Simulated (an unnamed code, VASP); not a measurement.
## V: VASP beside the unnamed code

File INCAR:

```
SYSTEM = V
ALGO     = Normal         ! electronic algorithm
EDIFF    = 1E-6           ! SCF threshold, eV
ENCUT    = 500            ! plane-wave cutoff, eV
GGA_COMPAT= .False.      
ISIF     = 2              ! what is computed and relaxed
ISMEAR   = -1             ! smearing method
LASPH    = .True.         ! aspherical terms in the spheres
LCHARG   = .False.        ! write CHGCAR
LREAL    = .False.        ! projectors in reciprocal space
LWAVE    = .False.        ! write WAVECAR
NBANDS   = 20             ! bands
NELM     = 120            ! most SCF steps
PREC     = Accurate       ! precision mode
SIGMA    = 0.05           ! smearing width, eV
```

Contents of KPOINTS:

```
k-points
0
Gamma
  13 13 13
  0 0 0
```

File POSCAR:

```
V
1.0
    0.0000000000      1.9519859340      1.9519859340
    1.9519859340      0.0000000000      1.9519859340
    1.9519859340      1.9519859340      0.0000000000
V
2
Direct
   -0.1250000000     -0.1250000000     -0.1250000000
    0.1250000000      0.1250000000      0.1250000000
```

Input for the unnamed code:

```yaml
crystal:
  lattice:
    - [0.0, 1.951985934, 1.951985934]
    - [1.951985934, 0.0, 1.951985934]
    - [1.951985934, 1.951985934, 0.0]
  atoms:
    - { symbol: V, position: [-0.125, -0.125, -0.125] }
    - { symbol: V, position: [0.125, 0.125, 0.125] }
kpoints:
  mp_grid: { grid: [13, 13, 13] }
  band_path:
    path:
      - [0.0, 0.0, 0.0]
      - [0.5, 0.0, 0.5]
      - [0.625, 0.25, 0.625]
      - [0.375, 0.375, 0.75]
      - [0.0, 0.0, 0.0]
      - [0.5, 0.5, 0.5]
      - [0.5, 0.25, 0.75]
      - [0.5, 0.0, 0.5]
    npoints: 8
scf:
  occupations: { method: fermi_dirac, width: 0.05 }
hamiltonian:
  xc: lda
  pseudopotentials: { kind: all_electron, lapw: { basis_error: 0.001 } }
output:
  forces: true
  stress: true
  eigenvalues: true
  populations: true
  dos: { projected: true, de: 0.2, e_range: [-14, 8] }
```

Change from the starting cell: volume scaled by 0.45, LAPW.

Alike in both runs: task single point; functional LDA; k mesh 13 × 13 × 13; occupations fermi-dirac, width 0.05 eV; no spin polarisation.

|  | VASP | unnamed code |
| --- | --- | --- |
| version | VASP 6.6.1 | unnamed code |
| potentials or method | VASP PAW LDA potentials, release 64 (V_sv), cutoff 500 eV | all-electron LAPW, scalar-relativistic |

|  | VASP | unnamed code | unnamed code less VASP |
| --- | --- | --- | --- |
| pressure (GPa) | 466.9 | 394.5 | -72.42 |

LDA's correlation is that of Perdew and Zunger in VASP and of Perdew and Wang (1992) in the unnamed code. The pressures are high and differ by over a tenth, so treat them with care. The unnamed code ran all-electron here, and VASP with PAW potentials.

Noted on VASP's run: the cell as given lies far from equilibrium.

Cost of the runs:

- unnamed code: 31 s of wall time on 1 thread of an Arm Neoverse V1, started by `dft run input.yaml --threads 1 --pin off --max-ram 2048MiB --backend cpu --events-out ev --progress --plain --runs-dir out`.

Each run was timed once on a shared host, so it is rough. A time includes anything else that the run computed. The unnamed code was a development build. These times show the scale of the cost.
